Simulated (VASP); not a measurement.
Input of a VASP 6.6.1 run:

The input INCAR:

```
ALGO = Normal
DIPOL = 0.5 0.5 0.309
EDIFF = 1E-6
ENCUT = 520
GGA = PE
GGA_COMPAT = False
IDIPOL = 3
ISIF = 2
ISMEAR = -1
LASPH = True
LCHARG = False
LDIPOL = True
LREAL = False
LWAVE = False
NBANDS = 22
NELM = 120
NELMDL = -8
PREC = Accurate
SIGMA = 0.02
```

File KPOINTS:

```
k-points
0
Gamma
  12 12 1
```

Contents of POSCAR:

```
NiSO
1.0
    3.4144091255      0.0000000000      0.0000000000
   -1.7072045627      2.9569650416      0.0000000000
    0.0000000000      0.0000000000     29.0965856008
Ni O S
1 1 1
Direct
    0.3333333333      0.6666666667      0.3093960153
    0.6666666667      0.3333333333      0.3383774524
    0.6666666667      0.3333333333      0.2801704626
```

Potentials or basis: VASP PAW PBE potentials, release 64 (Ni_sv_GW, O, S).

Command:

```sh
$ cat potpaw_PBE.64/Ni_sv_GW/POTCAR potpaw_PBE.64/O/POTCAR potpaw_PBE.64/S/POTCAR > POTCAR
$ mpirun -np 1 vasp_std > vasp.out
```

(1) Predict the band gap on the k mesh.

(2) Predict the largest force.

## Answers

(1) 0.44 eV (least direct gap 0.81 eV).

(2) 0.443 eV/Å.

Caveat: the run has no spin polarisation.

Cost: the PBE single point behind this (3 atoms in its input) took 2.4 min on one MPI rank of AMD EPYC 9R45 (Zen 5). The host was shared with other jobs.
